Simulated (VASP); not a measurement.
# SnTe2 (P4_2/mnm) in VASP: settings compared

Aim: see how the results for SnTe2 move with the level of theory and the settings. Levels: LDA, PBEsol, PBE. Tasks: single point.

Everything below comes from runs of VASP 6.6.1. Logs are shortened: lines on timing, memory, paths and dates and some standing lists are left out, and cuts for length are marked.

### Step 1. The cell of the first run

The structure is tetragonal, space group P4_2/mnm (No. 136). Conventional cell: a = 6.830 Å, b = 6.830 Å, c = 4.351 Å, α = 90.00°, β = 90.00°, γ = 90.00°. Within 3.8 Å of Sn (site symmetry mmm) lie 6 Te at 2.90 to 2.91 Å. Te (site symmetry m2m) has 3 Sn at 2.90 to 2.91 Å and 1 Te at 3.86 Å within 3.9 Å.

### Step 2. Single point, LDA

The input, INCAR:

```
SYSTEM = SnTe2
PREC = Accurate ; ENCUT = 520
EDIFF = 1E-7 ; ISMEAR = -1
SIGMA = 0.02 ; LREAL = .False.
LASPH = .True. ; NELM = 100
ALGO = Normal ; ISIF = 2
LWAVE = .False. ; LCHARG = .False.
GGA = CA ; NBANDS = 35
```

The input, KPOINTS:

```
Automatic mesh
0
Gamma
  4 4 6
  0 0 0
```

The input, POSCAR:

```
SnTe2
1.0
    6.8298692748      0.0000000000      0.0000000000
    0.0000000000      6.8298692748      0.0000000000
    0.0000000000      0.0000000000      4.3508853764
Sn Te
2 4
Direct
    0.0000000000      0.0000000000      0.0000000000
    0.5000000000      0.5000000000      0.5000000000
    0.3002100446      0.3002100446      0.0000000000
    0.1997899554      0.8002100446      0.5000000000
    0.8002100446      0.1997899554      0.5000000000
    0.6997899554      0.6997899554      0.0000000000
```

Potentials or basis: VASP PAW LDA potentials, release 64 (Sn_d, Te).

On the command line:

```bash
$ cat potpaw_LDA.64/Sn_d/POTCAR potpaw_LDA.64/Te/POTCAR > POTCAR
$ mpirun -np 1 vasp_std > vasp.out
```

OUTCAR:

```text
SYSTEM = SnTe2
   PREC = Accurate
   ENCUT = 520
   EDIFF = 1E-7
   ISMEAR = -1
   LREAL = .False.
   LASPH = .True.
   NELM = 100
   ISIF = 2
   GGA = CA

 ion  position               nearest neighbor table
   1  0.000  0.000  0.000-   3 2.90   6 2.90   5 2.91   4 2.91   4 2.91   5 2.91
   2  0.500  0.500  0.500-   4 2.90   5 2.90   3 2.91   6 2.91   3 2.91   6 2.91
   3  0.300  0.300  0.000-   1 2.90   2 2.91   2 2.91
   4  0.200  0.800  0.500-   2 2.90   1 2.91   1 2.91
   5  0.800  0.200  0.500-   2 2.90   1 2.91   1 2.91
   6  0.700  0.700  0.000-   1 2.90   2 2.91   2 2.91

  LATTYP: Found a simple tetragonal cell.
 ALAT       =     6.8298692748
 C/A-ratio  =     0.6370378702

  Lattice vectors:

 A1 = (   6.8298692748,   0.0000000000,   0.0000000000)
 A2 = (   0.0000000000,   6.8298692748,   0.0000000000)
 A3 = (   0.0000000000,   0.0000000000,   4.3508853764)

Analysis of symmetry for initial positions (statically):
=====================================================================
 Subroutine PRICEL returns:
 Original cell was already a primitive cell.

 Routine SETGRP: Setting up the symmetry group for a
 simple tetragonal supercell.

 Subroutine GETGRP returns: Found 16 space group operations
 (whereof  8 operations were pure point group operations)
 out of a pool of 16 trial point group operations.

The static configuration has the point symmetry D_2h.
 The point group associated with its full space group is D_4h.

Analysis of symmetry for dynamics (positions and initial velocities):
=====================================================================
 Subroutine PRICEL returns:
 Original cell was already a primitive cell.

 Routine SETGRP: Setting up the symmetry group for a
 simple tetragonal supercell.

 Subroutine GETGRP returns: Found 16 space group operations
 (whereof  8 operations were pure point group operations)
 out of a pool of 16 trial point group operations.

The dynamic configuration has the point symmetry D_2h.
 The point group associated with its full space group is D_4h.

 Subroutine INISYM returns: Found 16 space group operations
 (whereof  8 operations are pure point group operations),
 and found     1 'primitive' translations

----------------------------------------------------------------------------------------

                                     Primitive cell

  volume of cell :     202.9562

  direct lattice vectors                    reciprocal lattice vectors
     6.829869275  0.000000000  0.000000000     0.146415687  0.000000000  0.000000000
     0.000000000  6.829869275  0.000000000     0.000000000  0.146415687  0.000000000
     0.000000000  0.000000000  4.350885376     0.000000000  0.000000000  0.229838277

  length of vectors
     6.829869275  6.829869275  4.350885376     0.146415687  0.146415687  0.229838277

  position of ions in fractional coordinates (direct lattice)
     0.000000000  0.000000000  0.000000000
     0.500000000  0.500000000  0.500000000
     0.300210045  0.300210045  0.000000000
     0.199789955  0.800210045  0.500000000
     0.800210045  0.199789955  0.500000000
     0.699789955  0.699789955  0.000000000

  ion indices of the primitive-cell ions
   primitive index   ion index
                 1           1
                 2           2
                 3           3
                 4           4
                 5           5
                 6           6

----------------------------------------------------------------------------------------

 KPOINTS: Automatic mesh

Automatic generation of k-mesh.
 Grid dimensions read from file:
 generate k-points for:    4    4    6

 Generating k-lattice:

  Cartesian coordinates                     Fractional coordinates (reciprocal lattice)
     0.036603922  0.000000000  0.000000000     0.250000000  0.000000000  0.000000000
     0.000000000  0.036603922  0.000000000     0.000000000  0.250000000  0.000000000
     0.000000000  0.000000000  0.038306380     0.000000000  0.000000000  0.166666667

  Length of vectors
     0.036603922  0.036603922  0.038306380

  Shift w.r.t. Gamma in fractional coordinates (k-lattice)
     0.000000000  0.000000000  0.000000000

 Subroutine IBZKPT returns following result:
 ===========================================

 Found     24 irreducible k-points:

 Following reciprocal coordinates:
            Coordinates               Weight
  0.000000  0.000000  0.000000      1.000000
  0.250000  0.000000  0.000000      4.000000
  0.500000  0.000000  0.000000      2.000000
  0.250000  0.250000  0.000000      4.000000
  0.500000  0.250000  0.000000      4.000000
  0.500000  0.500000  0.000000      1.000000
[... 16 lines left out ...]
  0.500000  0.250000  0.500000      4.000000
  0.500000  0.500000  0.500000      1.000000
   k-points           NKPTS =     24   k-points in BZ     NKDIM =     24   number of bands    NBANDS=     35
   number of dos      NEDOS =    301   number of ions     NIONS =      6
   total plane-waves  NPLWV =  93312
   dimension x,y,z NGX =    54 NGY =   54 NGZ =   32
   dimension x,y,z NGXF=   108 NGYF=  108 NGZF=   64
   ions per type =               2   4
   NGX,Y,Z   is equivalent  to a cutoff of  13.14, 13.14, 12.23 a.u.
   NGXF,Y,Z  is equivalent  to a cutoff of  26.29, 26.29, 24.45 a.u.
 SYSTEM =  SnTe2
   PREC   = accura    normal or accurate (medium, high low for compatibility)
   ISTART =      0    job   : 0-new  1-cont  2-samecut
   ICHARG =      2    charge: 1-file 2-atom 10-const
   ISPIN  =      1    spin polarized calculation?
   LNONCOLLINEAR =      F non collinear calculations
   LSORBIT =      F    spin-orbit coupling
   LASPH  =      T    aspherical Exc in radial PAW
   ENCUT  =  520.0 eV  38.22 Ry    6.18 a.u.  12.70 12.70  8.09*2*pi/ulx,y,z
   NELM   =    100;   NELMIN=  2; NELMDL= -5     # of ELM steps
   EDIFF  = 0.1E-06   stopping-criterion for ELM
   LREAL  =      F    real-space projection
   EDIFFG = 0.1E-05   stopping-criterion for IOM
   NSW    =      0    number of steps for IOM
   IBRION =     -1    ionic relax: 0-MD 1-quasi-New 2-CG
   NFREE  =      0    steps in history (QN), initial steepest desc. (CG)
   ISIF   =      2    stress and relaxation
   ISYM   =      2    0-nonsym 1-usesym 2-fastsym
   POTIM  = 0.5000    time-step for ionic-motion
   TEBEG  =    0.0;   TEEND  =   0.0 temperature during run
   PSTRESS=    0.0 pullay stress
   NELECT =      52.0000    total number of electrons
   NUPDOWN=      -1.0000    fix difference up-down
   EMIN   =  10.00;   EMAX   =-10.00  energy-range for DOS
   EFERMI =   0.00;   METHOD = LEGACY
   ISMEAR =    -1;   SIGMA  =   0.02  broadening in eV -4-tet -1-fermi 0-gaus
   EFERMI_NEDOS =   21; number of points for ismear=-14 and -15
   IALGO  =     38    algorithm
   IMIX   =      4    mixing-type and parameters
     AMIX     =   0.40;   BMIX     =  1.00
     AMIX_MAG =   1.60;   BMIX_MAG =  1.00
  volume/ion in A,a.u.               =      33.83       228.27
  Fermi-wavevector in a.u.,A,eV,Ry     =   1.039781  1.964901 14.709859  1.081144
  Thomas-Fermi vector in A             =   2.174327
   LORBIT       =      0    0 simple, 1 ext, 2 COOP (PROOUT), +10 PAW based schemes
   GGA     = CA    functional components
   LHFCALC =     F    Hartree Fock is set to
   AEXX    =    0.0000 exact exchange contribution
   IVDW    =     0    specifies the selected vdW correction
   LEPSILON=     F    determine dielectric tensor
   LRPA    =     F    only Hartree local field effects (RPA)
 non-spin polarized calculation
  energy-cutoff  :      520.00
  volume of cell :      202.96
 maximum number of plane-waves:      5504
 NGX is ok and might be reduce to    54

 number of electron      52.0000018 magnetization

 Free energy of the ion-electron system (eV)
  ---------------------------------------------------
  ext. energy  EPLUGINS =         0.00000000
  ---------------------------------------------------
  free energy    TOTEN  =       -23.46099641 eV

  energy without entropy =      -23.45794786  energy(sigma->0) =      -23.45947214

 E-fermi :   5.0364     XC(G=0):  -9.2610

 val. band max:        5.0329740157   @ k =   0.0000   0.0000   0.1667
 cond. band min:       5.0790013891   @ k =   0.0000   0.0000   0.0000
 fundamental gap:      0.0460273734
 Fermi energy:         5.0364074644

 k-point     1 :       0.0000    0.0000    0.0000
  band No.  band energies     occupation
      1     -16.5396      2.00000
      2     -16.5293      2.00000
      3     -16.5062      2.00000
      4     -16.5062      2.00000
      5     -16.4746      2.00000
      6     -16.4728      2.00000
[... 27 lines left out ...]
     34      10.0458      0.00000
     35      10.0458      0.00000

 k-point     2 :       0.2500    0.0000    0.0000
  band No.  band energies     occupation
      1     -16.5381      2.00000
      2     -16.5308      2.00000
      3     -16.5062      2.00000
      4     -16.5062      2.00000
      5     -16.4744      2.00000
      6     -16.4731      2.00000
[... 27 lines left out ...]
     34       9.4159      0.00000
     35      10.4752      0.00000

 k-point     3 :       0.5000    0.0000    0.0000
  band No.  band energies     occupation
      1     -16.5344      2.00000
      2     -16.5344      2.00000
      3     -16.5062      2.00000
      4     -16.5062      2.00000
      5     -16.4738      2.00000
      6     -16.4738      2.00000
[... 27 lines left out ...]
     34       8.4816      0.00000
     35      11.1406      0.00000
[... 723 lines left out ...]
 k-point    23 :       0.5000    0.2500    0.5000
  band No.  band energies     occupation
      1     -16.5275      2.00000
      2     -16.5275      2.00000
      3     -16.5199      2.00000
      4     -16.5199      2.00000
      5     -16.4704      2.00000
      6     -16.4704      2.00000
[... 27 lines left out ...]
     34      10.2611      0.00000
     35      10.9043      0.00000

 k-point    24 :       0.5000    0.5000    0.5000
  band No.  band energies     occupation
      1     -16.5246      2.00000
      2     -16.5246      2.00000
      3     -16.5227      2.00000
      4     -16.5227      2.00000
      5     -16.4703      2.00000
      6     -16.4703      2.00000
[... 27 lines left out ...]
     34      10.4225      0.00000
     35      10.5077      0.00000

------------------------ aborting loop because EDIFF is reached ----------------------------------------

  FORCE on cell =-STRESS in cart. coord.  units (eV):
  Direction    XX          YY          ZZ          XY          YZ          ZX
  --------------------------------------------------------------------------------------
  -------------------------------------------------------------------------------------
  Total        0.0472126      0.0472126      0.0799407      0.0000000      0.0000000      0.0000000
  in kB        0.3727058      0.3727058      0.6310682      0.0000000      0.0000000      0.0000000
  external PRESSURE =       0.4588266 kB  Pullay stress =       0.0000000 kB

 VOLUME and BASIS-vectors are now :
 -----------------------------------------------------------------------------
  energy-cutoff  :      520.00
  volume of cell :      202.96
      direct lattice vectors                 reciprocal lattice vectors
     6.829869275  0.000000000  0.000000000     0.146415687  0.000000000  0.000000000
     0.000000000  6.829869275  0.000000000     0.000000000  0.146415687  0.000000000
     0.000000000  0.000000000  4.350885376     0.000000000  0.000000000  0.229838277

 POSITION                                       TOTAL-FORCE (eV/Angst)
 -----------------------------------------------------------------------------------
      0.00000      0.00000      0.00000         0.000000      0.000000      0.000000
      3.41493      3.41493      2.17544         0.000000      0.000000      0.000000
      2.05040      2.05040      0.00000        -0.004203     -0.004203      0.000000
      1.36454      5.46533      2.17544         0.004203     -0.004203      0.000000
      5.46533      1.36454      2.17544        -0.004203      0.004203     -0.000000
      4.77947      4.77947      0.00000         0.004203      0.004203     -0.000000
 -----------------------------------------------------------------------------------
    total drift:                                0.000000      0.000000      0.000000

  FREE ENERGIE OF THE ION-ELECTRON SYSTEM (eV)
  ---------------------------------------------------
  free  energy   TOTEN  =       -23.4609964125 eV

  energy  without entropy=      -23.4579478596  energy(sigma->0) =      -23.45947214
```

Run time: 2.6 min. Hardware: 1 thread of Oxide Virtual Turin-like, shared host; peak memory 0.29 GiB.

What came out:

```yaml
Free_energy: -23.4610 eV
Pressure: 0.0 GPa
Largest_force: 0.006 eV/Å
Band_gap_on_the_k_mesh: zero (bands 26 and 27 overlap by 0.11 eV)
```

Forces in eV/Å, atoms in the order of the input:
```
Sn   0.000  0.000  0.000
Sn   0.000  0.000  0.000
Te  -0.004 -0.004  0.000
Te   0.004 -0.004  0.000
Te  -0.004  0.004  0.000
Te   0.004  0.004  0.000
```

Caveat: the structure was generated, so it needn't be the stable form of SnTe2; semilocal functionals underestimate gaps, and a narrow one can read as zero; spin-orbit coupling is left out, which moves the levels of the heavy elements.

(Part 1 of 2 ends here.)

The gap in the log of VASP goes by the Fermi energy; the results here count the filled bands.